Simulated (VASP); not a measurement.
Wanted: the native input for a VASP 6.6.1 run.

```
Task                   : single point
Functional             : PBEsol
Dispersion             : D4
Potentials or basis    : VASP PAW PBE potentials, release 64 (Ga_d)
Cutoff                 : 520 eV
k mesh                 : 10 × 10 × 10
Occupations            : gaussian, width 0.01 eV
Spin                   : non-collinear spin, zero start, spin-orbit coupling
Starting moments       : [[0.0, 0.0, 0.0]] μB
Dipole correction      : no
Further INCAR settings : ALGO = Normal; EDIFF = 1e-07; NBANDS = 24
```

The structure of Ga lies in POSCAR:

```
Ga
1.0
   -1.3779660000      1.3435750000      2.2661730000
    1.4059100000     -1.4272010000      2.3330020000
    1.3769490000      1.4261830000     -2.3162640000
Ga
1
Direct
   -0.0002540000      0.0579050000      0.0054290000
```

This cell differs from its parent crystal: the cell strained at random.

These files were run (other wordings do the same):

INCAR

```
PREC = Accurate
ENCUT = 520
EDIFF = 1E-7
ISMEAR = 0
SIGMA = 0.01
LREAL = False
LASPH = True
NELM = 150
ALGO = Normal
ISIF = 2
LWAVE = False
LCHARG = False
MAGMOM = 0 0 0
LORBIT = 11
LSORBIT = True
GGA_COMPAT = False
LORBMOM = True
GGA = PS
IVDW = 13
NBANDS = 24
KPAR = 4
```

KPOINTS

```
Automatic mesh
0
Gamma
  10 10 10
```

Potentials or basis: VASP PAW PBE potentials, release 64 (Ga_d).

Launch:

```bash
$ cat potpaw_PBE.64/Ga_d/POTCAR > POTCAR
$ mpirun -np 4 vasp_ncl > vasp.out
```

Results of the run:

| Quantity | Value |
| --- | --- |
| Pressure | -2.4 GPa |
| Net moment | 0.00 μB per cell |
| Valence electrons inside the program's atomic spheres | Ga 11.57 |
| Dispersion energy per atom | -0.296 eV |

Caveat: the cell differs from its parent crystal (the cell strained at random); the PAW data sets were made with another functional, which shifts forces and pressure a little.

It took 110 s on 4 MPI ranks on Intel(R) Xeon(R) Platinum 8259CL CPU @ 2.50GHz (Skylake/Cascade Lake) (shared host), peak memory 0.41 GiB a rank.
